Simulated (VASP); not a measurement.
Here is a VASP 6.6.1 calculation.

Contents of INCAR:

```
SYSTEM = In2Se
ALGO = Normal
EDIFF = 1E-7
ENCUT = 520
GGA = PE
ISIF = 2
ISMEAR = 0
LASPH = .TRUE.
LCHARG = .FALSE.
LREAL = .FALSE.
LWAVE = .FALSE.
NBANDS = 23
NELM = 100
PREC = Accurate
SIGMA = 0.1
```

File KPOINTS:

```
k-points
0
G
  6 6 1
  0 0 0
```

The input POSCAR:

```
In2Se
1.0
    2.8406594600      0.0000000000      0.0000000000
   -1.4203297300      2.4600832500      0.0000000000
    0.0000000000      0.0000000000     15.1250434600
In Se
2 1
Direct
    0.6666666700      0.3333333300      0.9079995200
    0.6666666700      0.3333333300      0.0920004800
    0.3333333300      0.6666666700      0.0000000000
```

Potentials or basis: VASP PAW PBE potentials, release 64 (In_d, Se).

The run is started by

```bash
$ cat potpaw_PBE.64/In_d/POTCAR potpaw_PBE.64/Se/POTCAR > POTCAR
$ mpirun -np 1 vasp_std > vasp.out
```

Task: Predict the largest force.

Result: 22.194 eV/Å.

Task: Estimate the band gap on the k mesh.

Result: 0.64 eV.

Forces on the atoms (eV/Å):
```
In    0.000   0.000 -22.194
In    0.000   0.000  22.194
Se    0.000   0.000   0.000
```

Caveat: the k points lie up to 0.43 Å⁻¹ apart; there is no dipole correction, which matters where the two faces differ; semilocal functionals underestimate gaps, and a narrow one can read as zero; spin-orbit coupling is left out, which moves the levels of the heavy elements.

The PBE single point behind this (3 atoms in its input) needed 20 s of wall time on one MPI rank of AMD EPYC 9R45 (Zen 5). The host was shared with other jobs, which can slow a run.
